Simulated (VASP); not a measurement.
Set up this calculation in VASP 6.6.1, as the native input.

```
Task                   : single point
Functional             : PBE
Potentials or basis    : VASP PAW PBE potentials, release 64 (Lu, Al, N)
Cutoff                 : 600 eV
k mesh                 : 3 × 3 × 3
Occupations            : gaussian, width 0.15 eV
Spin                   : no spin polarisation
Dipole correction      : no
Further INCAR settings : ALGO = Normal; EDIFF = 1e-06; NBANDS = 37
```

The structure of LuAl3N4 lies in POSCAR:

```
LuAl3N4
1.0
    4.3324341176      0.0000000000      0.0000000000
    0.0000000000      4.3324341176      0.0000000000
    0.0000000000      0.0000000000      4.3324341176
Lu Al N
1 3 4
Direct
    0.5000000000      0.5000000000      0.5000000000
    0.5000000000      0.0000000000      0.0000000000
    0.0000000000      0.5000000000      0.0000000000
    0.0000000000      0.0000000000      0.5000000000
    0.0000000000      0.0000000000      0.0000000000
    0.0000000000      0.5000000000      0.5000000000
    0.5000000000      0.0000000000      0.5000000000
    0.5000000000      0.5000000000      0.0000000000
```

The cell was generated, and may not be a known phase.

The input as run:

INCAR

```
SYSTEM = LuAl3N4
ALGO = Normal ; EDIFF = 1E-6
ENCUT = 600 ; GGA = PE
GGA_COMPAT = .FALSE. ; ISIF = 2
ISMEAR = 0 ; LASPH = .TRUE.
LCHARG = .FALSE. ; LREAL = .FALSE.
LWAVE = .FALSE. ; NBANDS = 37
NELM = 120 ; PREC = Accurate
SIGMA = 0.15
```

KPOINTS

```
k-points
0
G
  3 3 3
  0 0 0
```

Potentials or basis: VASP PAW PBE potentials, release 64 (Lu, Al, N).

Launch:

```sh
$ cat potpaw_PBE.64/Lu/POTCAR potpaw_PBE.64/Al/POTCAR potpaw_PBE.64/N/POTCAR > POTCAR
$ mpirun -np 1 vasp_std > vasp.out
```

Results of the run:

| Item | Value |
| --- | --- |
| Pressure | 0.0 GPa |
| Band gap on the k mesh | 1.43 eV |

Caveat: the k points lie up to 0.48 Å⁻¹ apart; spin-orbit coupling is left out, which moves the levels of the heavy elements.

Run time: 22 s on 1 thread of Intel Xeon 8481C (shared host), peak memory 0.22 GiB.
